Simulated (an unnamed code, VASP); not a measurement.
**SiRu: VASP beside the unnamed code**

The input INCAR:

```
SYSTEM = SiRu
PREC = Accurate
ENCUT = 500
EDIFF = 1E-6
ISMEAR = 0
SIGMA = 0.1
LREAL = .FALSE.
LASPH = .TRUE.
NELM = 120
ALGO = Normal
ISIF = 2
LWAVE = .FALSE.
LCHARG = .TRUE.
GGA = PE
LELF = .TRUE.
LVHAR = .TRUE.
NBANDS = 16
GGA_COMPAT = .FALSE.
```

The input KPOINTS:

```
regular mesh
0
G
  6 6 6
  0 0 0
```

The input POSCAR:

```
SiRu
1.0
    1.6984862700     -2.4448290800      0.0000000000
    1.6984862700      2.4448290800      0.0000000000
    0.0000000000      0.0000000000      3.3710907800
Si Ru
1 1
Direct
    0.0000000000      0.0000000000      0.0000000000
    0.5000000000      0.5000000000      0.5000000000
```

Input for the unnamed code:

```yaml
crystal:
  lattice:
    - [1.69848627, -2.44482908, 0.0]
    - [1.69848627, 2.44482908, 0.0]
    - [0.0, 0.0, 3.37109078]
  atoms:
    - { symbol: Si, position: [0.0, 0.0, 0.0] }
    - { symbol: Ru, position: [0.5, 0.5, 0.5] }
basis:
  ecutwfc: 420
kpoints:
  mp_grid: { grid: [6, 6, 6] }
hamiltonian:
  xc: pbe
scf:
  occupations: { method: gaussian, width: 0.1 }
  lower_state_search: "off"
output:
  forces: true
  stress: true
  eigenvalues: true
```

Alike in both runs: task single point; functional PBE; k mesh 6 × 6 × 6; occupations gaussian, width 0.1 eV; no spin polarisation.

|  | VASP | unnamed code |
| --- | --- | --- |
| version | VASP 6.6.1 | unnamed code |
| potentials or method | VASP PAW PBE potentials, release 64 (Si, Ru_pv), cutoff 500 eV | scalar-relativistic, plane waves, PAW |
| valence electrons in the cell | 18 | 20 |

The unnamed code gave:

```
gap on the k mesh at the Fermi level (eV)                     : none
pressure (GPa)                                                : -3.4
traceless stress, the component that is largest in VASP (GPa) : -14.27
```

Problem. Which values does VASP return?

Solution. gap on the k mesh at the Fermi level (eV): none; pressure (GPa): -3.4; traceless stress, the component that is largest in VASP (GPa): -14.35.

A gap of «none» marks a metal or a gap that the smearing closes. The functional is the same, so the differences come from potentials, cutoffs and numerics. VASP's potentials hold 18 valence electrons a cell and the unnamed code's 20, so a difference there can come from the potentials and not from the codes.

The k mesh is coarse, so the values compare programs but aren't converged.

How long it took:

|  | VASP | unnamed code |
| --- | --- | --- |
| wall time | not given | 0.88 s |
| run on | 1 core | 1 thread |
| processor | Intel Xeon Platinum 8259CL (Skylake/Cascade Lake) | Intel Xeon Platinum 8488C (Sapphire Rapids) |
| launch command | `mpirun -np 1 vasp_std > vasp.out` | `dft run input.yaml --threads 1 --pin off --max-ram 2560MiB --backend cpu --events-out ev --progress --plain --runs-dir out` |

Each time is that of a single run on a host shared with other jobs, which can slow it. A time includes anything else that the run computed. The unnamed code was a development build.
